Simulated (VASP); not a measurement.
# Si3N2 (Pm-3m) in VASP: notebook, part 2 of 2

VASP 6.6.1. Earlier steps stand in the parts before.

### 3 Single point, PBE, collinear spin, ferromagnetic start

This run uses another cell than the first one, of 11.78 Å³/atom.

File INCAR:

```
PREC = Accurate
ENCUT = 600
EDIFF = 1E-6
ISMEAR = 0
SIGMA = 0.1
LREAL = False
LASPH = True
NELM = 200
ALGO = Normal
ISIF = 2
LWAVE = False
LCHARG = False
ISPIN = 2
MAGMOM = 0 0 0 1 1
LORBIT = 11
GGA = PE
NBANDS = 23
GGA_COMPAT = False
```

File KPOINTS:

```
regular mesh
0
Gamma
  4 4 4
```

File POSCAR:

```
Si3N2
1.0
    3.8911355600      0.0000000000      0.0000000000
    0.0000000000      3.8911355600      0.0000000000
    0.0000000000      0.0000000000      3.8911355600
Si N
3 2
Direct
    0.5000000000      0.0000000000      0.0000000000
    0.0000000000      0.5000000000      0.0000000000
    0.0000000000      0.0000000000      0.5000000000
    0.0000000000      0.0000000000      0.0000000000
    0.5000000000      0.5000000000      0.5000000000
```

Potentials or basis: VASP PAW PBE potentials, release 64 (Si, N).

Started as:

```sh
$ cat potpaw_PBE.64/Si/POTCAR potpaw_PBE.64/N/POTCAR > POTCAR
$ mpirun -np 1 vasp_std > vasp.out
```

OUTCAR:

```text
PREC = Accurate
   ENCUT = 600
   EDIFF = 1E-6
   ISMEAR = 0
   LREAL = False
   LASPH = True
   NELM = 200
   ISIF = 2
   ISPIN = 2
   LORBIT = 11
   GGA = PE

 ion  position               nearest neighbor table
   1  0.500  0.000  0.000-   4 1.95   4 1.95   2 2.75   3 2.75   2 2.75   2 2.75   3 2.75   3 2.75
                             3 2.75   2 2.75
   2  0.000  0.500  0.000-   4 1.95   4 1.95   1 2.75   3 2.75   1 2.75   3 2.75   3 2.75   3 2.75
                             1 2.75   1 2.75
   3  0.000  0.000  0.500-   4 1.95   4 1.95   1 2.75   1 2.75   2 2.75   2 2.75   2 2.75   2 2.75
                             1 2.75   1 2.75
   4  0.000  0.000  0.000-   1 1.95   2 1.95   3 1.95   3 1.95   2 1.95   1 1.95
   5  0.500  0.500  0.500-

  LATTYP: Found a simple cubic cell.
 ALAT       =     3.8911355600

  Lattice vectors:

 A1 = (   3.8911355600,   0.0000000000,   0.0000000000)
 A2 = (   0.0000000000,   3.8911355600,   0.0000000000)
 A3 = (   0.0000000000,   0.0000000000,   3.8911355600)

Analysis of symmetry for initial positions (statically):
=====================================================================
 Subroutine PRICEL returns:
 Original cell was already a primitive cell.

 Routine SETGRP: Setting up the symmetry group for a
 simple cubic supercell.

 Subroutine GETGRP returns: Found 48 space group operations
 (whereof 48 operations were pure point group operations)
 out of a pool of 48 trial point group operations.

The static configuration has the point symmetry O_h .

Analysis of symmetry for dynamics (positions and initial velocities):
=====================================================================
 Subroutine PRICEL returns:
 Original cell was already a primitive cell.

 Routine SETGRP: Setting up the symmetry group for a
 simple cubic supercell.

 Subroutine GETGRP returns: Found 48 space group operations
 (whereof 48 operations were pure point group operations)
 out of a pool of 48 trial point group operations.

[... 157 lines left out ...]
 cond. band min:       9.1127209269   @ k =   0.5000   0.5000   0.2500
 fundamental gap:      0.1094697776
 Fermi energy:         9.0417835085

 spin component 1

 k-point     1 :       0.0000    0.0000    0.0000
  band No.  band energies     occupation
      1     -10.6897      1.00000
      2      -4.8703      1.00000
      3      -0.0843      1.00000
      4      -0.0843      1.00000
      5      -0.0843      1.00000
      6       3.4193      1.00000
[... 249 lines left out ...]
     22      19.8697      0.00000
     23      19.8697      0.00000
 Fermi energy:         9.0417835085

 spin component 2

 k-point     1 :       0.0000    0.0000    0.0000
  band No.  band energies     occupation
      1     -10.6896      1.00000
      2      -4.8693      1.00000
      3      -0.0842      1.00000
      4      -0.0842      1.00000
      5      -0.0842      1.00000
      6       3.4196      1.00000
[... 249 lines left out ...]
     22      19.8698      0.00000
     23      19.8698      0.00000

------------------------ aborting loop because EDIFF is reached ----------------------------------------

  FORCE on cell =-STRESS in cart. coord.  units (eV):
  Direction    XX          YY          ZZ          XY          YZ          ZX
  --------------------------------------------------------------------------------------
  -------------------------------------------------------------------------------------
  Total        5.7656254      5.7656254      5.7656254     -0.0000000      0.0000000      0.0000000
  in kB      156.7934509    156.7934509    156.7934509     -0.0000000      0.0000000      0.0000000
  external PRESSURE =     156.7934509 kB  Pullay stress =       0.0000000 kB

 VOLUME and BASIS-vectors are now :
 -----------------------------------------------------------------------------
  energy-cutoff  :      600.00
  volume of cell :       58.92
      direct lattice vectors                 reciprocal lattice vectors
     3.891135560  0.000000000  0.000000000     0.256994388  0.000000000  0.000000000
     0.000000000  3.891135560  0.000000000     0.000000000  0.256994388  0.000000000
     0.000000000  0.000000000  3.891135560     0.000000000  0.000000000  0.256994388

 POSITION                                       TOTAL-FORCE (eV/Angst)
 -----------------------------------------------------------------------------------
      1.94557      0.00000      0.00000         0.000000      0.000000      0.000000
      0.00000      1.94557      0.00000         0.000000      0.000000      0.000000
      0.00000      0.00000      1.94557         0.000000      0.000000      0.000000
      0.00000      0.00000      0.00000         0.000000      0.000000      0.000000
      1.94557      1.94557      1.94557         0.000000      0.000000      0.000000
 -----------------------------------------------------------------------------------
    total drift:                                0.000000      0.000000     -0.000000

  FREE ENERGIE OF THE ION-ELECTRON SYSTEM (eV)
  ---------------------------------------------------
  free  energy   TOTEN  =       -25.0833789620 eV

  energy  without entropy=      -25.0654817788  energy(sigma->0) =      -25.07443037

 total charge

# of ion       s       p       d       tot
------------------------------------------
    1        0.912   0.633   0.000   1.545
    2        0.912   0.633   0.000   1.545
    3        0.912   0.633   0.000   1.545
    4        1.318   2.507   0.000   3.825
    5        1.390   1.956   0.000   3.346
--------------------------------------------------
tot          5.445   6.362   0.000  11.806

 magnetization (x)

# of ion       s       p       d       tot
------------------------------------------
    1        0.000   0.000   0.000   0.000
    2        0.000   0.000   0.000   0.000
    3        0.000   0.000   0.000   0.000
    4        0.000  -0.000   0.000   0.000
    5        0.000   0.000   0.000   0.000
--------------------------------------------------
tot          0.000   0.000   0.000   0.001
```

It took 36 s on 1 thread of Intel Xeon 8481C, shared host; peak memory 0.2 GiB.

Results:

- Free energy: -25.0834 eV
- Pressure: 15.7 GPa
- Band gap on the k mesh: zero (filled and empty bands overlap)
- Net moment: 0.00 μB per cell
- Valence electrons inside the program's atomic spheres: Si 1.54; N 3.83, 3.35

Levels at points of the mesh, in eV from the Fermi level:
Spin up:
| k point | band 8 | band 9 | band 10 | band 11 | band 12 | band 13 | band 14 | band 15 |
| --- | --- | --- | --- | --- | --- | --- | --- | --- |
| (0.00, 0.00, 0.00) | -4.37 | -2.74 | -2.74 | -2.74 | 3.45 | 3.45 | 3.45 | 4.09 |
| (0.50, 0.00, 0.00) | -3.52 | -3.28 | -0.76 | -0.20 | 0.42 | 1.90 | 1.90 | 2.36 |
| (0.50, 0.50, 0.00) | -3.76 | -3.37 | -2.52 | -0.29 | -0.29 | 1.95 | 1.95 | 3.56 |
| (0.50, 0.50, 0.50) | -6.31 | 0.42 | 0.42 | 0.42 | 1.64 | 1.64 | 1.64 | 4.15 |
Spin down:
```csv
k point,band 9,band 10,band 11,band 12,band 13,band 14
"(0.00, 0.00, 0.00)",-2.74,-2.74,-2.74,3.45,3.45,3.45
"(0.50, 0.00, 0.00)",-3.28,-0.76,-0.20,0.42,1.90,1.90
"(0.50, 0.50, 0.00)",-3.37,-2.52,-0.29,-0.29,1.96,1.96
"(0.50, 0.50, 0.50)",0.42,0.42,0.42,1.64,1.64,1.64
```

Caveat: the k points lie up to 0.40 Å⁻¹ apart, too coarse for converged energies and pressures of a metal.

The gap in the log of VASP goes by the Fermi energy; the results here count the filled bands.